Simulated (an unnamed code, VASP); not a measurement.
# One calculation of Si, two programs

The input INCAR:

```
SYSTEM = Si
PREC = Accurate
ENCUT = 500
EDIFF = 1E-6
ISMEAR = -1
SIGMA = 0.01
LREAL = .False.
LASPH = .True.
NELM = 120
ALGO = Normal
ISIF = 2
LWAVE = .False.
LCHARG = .False.
GGA = CA
NBANDS = 11
GGA_COMPAT = .False.
```

The input KPOINTS:

```
Automatic mesh
0
Gamma
  9 9 9
  0 0 0
```

The input POSCAR:

```
Si
1.0
    0.0000000000      2.7348634851      2.7348634851
    2.7348634851      0.0000000000      2.7348634851
    2.7348634851      2.7348634851      0.0000000000
Si
2
Direct
    0.7500000000      0.7500000000      0.7500000000
    0.5000000000      0.5000000000      0.5000000000
```

Input for the unnamed code:

```yaml
crystal:
  lattice:
    - [0.0, 2.7348634851, 2.7348634851]
    - [2.7348634851, 0.0, 2.7348634851]
    - [2.7348634851, 2.7348634851, 0.0]
  atoms:
    - { symbol: Si, position: [0.75, 0.75, 0.75] }
    - { symbol: Si, position: [0.5, 0.5, 0.5] }
basis:
  ecutwfc: 420.0
  ecutrho_ratio: 4
  xc_grid: 2
  fft_grid_basis: typed
  precision: f64
hamiltonian:
  xc: lda
  pseudopotentials: { kind: paw, paw: { folder: soft_1 } }
scf:
  max_iter: 100
  self_checks: high
  occupations: { method: fermi_dirac, width: 0.01 }
kpoints:
  mp_grid: { grid: [9, 9, 9] }
  band_path: { path: [VBM, CBM], npoints: 1 }
checkpoint:
  write: "../edges.lda.run"
  compress: false
  write_wavefunctions: true
  write_every: 100000
```

Alike in both runs: task single point; functional LDA; k mesh 9 × 9 × 9; occupations fermi-dirac, width 0.01 eV; no spin polarisation.

|  | VASP | unnamed code |
| --- | --- | --- |
| version | VASP 6.6.1 | unnamed code |
| potentials or method | VASP PAW LDA potentials, release 64 (Si), cutoff 500 eV | plane-wave PAW DFT |
| valence electrons in the cell | 8 | 8 |

|  | VASP | unnamed code | unnamed code less VASP |
| --- | --- | --- | --- |
| gap on the k mesh at the Fermi level (eV) | 0.52 | 0.52 | +0.003 |

LDA's correlation is that of Perdew and Zunger in VASP and of Perdew and Wang (1992) in the unnamed code.

How long it took:

|  | unnamed code | VASP |
| --- | --- | --- |
| wall time | 1.5 s | not given |
| run on | 2 threads | 1 core |
| processor | AMD EPYC 7R13 (Zen 3) | AMD EPYC 7R13 |
| launch command | `dft run input.yaml --threads 2 --pin off --max-ram 30146MiB --backend cpu --events-out ev --progress --plain --runs-dir out` | `mpirun -np 1 vasp_std > vasp.out` |

Each run was timed once on a shared host, so it is rough. A run may also have computed things that aren't shown. The unnamed code was a development build. These times show the scale of the cost.
